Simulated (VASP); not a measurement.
Wanted: the native input for a VASP 6.6.1 run.

```
Task                   : single point
Functional             : r2SCAN
Potentials or basis    : VASP PAW PBE potentials, release 64 (Zn, Se)
Cutoff                 : 520 eV
k mesh                 : 4 × 4 × 4
Occupations            : gaussian, width 0.1 eV
Spin                   : no spin polarisation
Dipole correction      : no
Further INCAR settings : LREAL = Auto; ALGO = Normal; EDIFF = 1e-06; NBANDS = 86
```

ZnSe:

```
Zn Se
1.0
     6.93387   -0.54876    0.05156
    -0.60614    6.83146    1.07349
     0.03624    1.07265    7.90749
Zn Se
8 8
Direct
  0.47769 0.94924 0.87257
  0.97785 0.94908 0.12297
  0.72790 0.44963 0.49763
  0.22777 0.44975 0.74778
  0.72749 0.44916 0.99781
  0.47764 0.94937 0.37305
  0.22783 0.44939 0.24759
  0.97806 0.94992 0.62324
  0.41552 0.57453 0.46625
  0.91523 0.57451 0.71650
  0.41582 0.57439 0.96641
  0.66547 0.07311 0.09173
  0.91525 0.57406 0.21616
  0.66554 0.07481 0.59144
  0.16559 0.07483 0.84156
  0.16537 0.07470 0.34154
```

One way to write it, as run:

POSCAR

```
ZnSe
1.0
    6.9338730000     -0.5487590000      0.0515600000
   -0.6061430000      6.8314560000      1.0734930000
    0.0362420000      1.0726530000      7.9074860000
Zn Se
8 8
Direct
    0.4776899740      0.9492393775      0.8725670162
    0.9778477072      0.9490752914      0.1229697528
    0.7279006073      0.4496260732      0.4976339536
    0.2277675843      0.4497549691      0.7477801675
    0.7274905767      0.4491642709      0.9978136114
    0.4776384914      0.9493662851      0.3730505652
    0.2278300695      0.4493883851      0.2475857850
    0.9780578911      0.9499247173      0.6232385100
    0.4155175837      0.5745326048      0.4662488110
    0.9152341957      0.5745089168      0.7164965684
    0.4158186259      0.5743858402      0.9664067513
    0.6654665650      0.0731077863      0.0917264898
    0.9152513433      0.5740584485      0.2161620267
    0.6655355648      0.0748139667      0.5914434759
    0.1655854371      0.0748305398      0.8415585115
    0.1653688629      0.0747003700      0.3415368071
```

INCAR.step1

```
ALGO = Normal
EDIFF = 1E-4
ENCUT = 520
GGA = PE
ISMEAR = 0
LASPH = True
LCHARG = False
LREAL = Auto
LUSENCCL = False
LWAVE = True
NBANDS = 86
NELM = 100
PREC = Accurate
SIGMA = 0.1
```

INCAR.step2

```
ALGO = Normal
EDIFF = 1E-6
ENCUT = 520
ISIF = 2
ISMEAR = 0
ISTART = 1
LASPH = True
LCHARG = False
LMIXTAU = True
LREAL = Auto
LUSENCCL = False
LWAVE = False
METAGGA = R2SCAN
NBANDS = 86
NELM = 100
PREC = Accurate
SIGMA = 0.1
```

KPOINTS

```
k-points
0
Gamma
  4 4 4
```

Potentials or basis: VASP PAW PBE potentials, release 64 (Zn, Se).

Run with:

```sh
$ cat potpaw_PBE.64/Zn/POTCAR potpaw_PBE.64/Se/POTCAR > POTCAR
$ cp INCAR.step1 INCAR
$ mpirun -np 1 vasp_std > vasp.out
$ cp INCAR.step2 INCAR
$ mpirun -np 1 vasp_std > vasp.out
```

It gave:

| Item | Value |
| --- | --- |
| Pressure | 0.1 GPa |
| Largest force | 0.084 eV/Å |
| Band gap on the k mesh | 1.85 eV |

Caveat: the PAW data sets were made with another functional, which shifts forces and pressure a little.

Run time: 15 min on 1 × NVIDIA H100 80GB with 1 thread of Intel(R) Xeon(R) Platinum 8481C CPU @ 2.70GHz (Sapphire Rapids), on a shared host, peak memory 1.8 GiB.
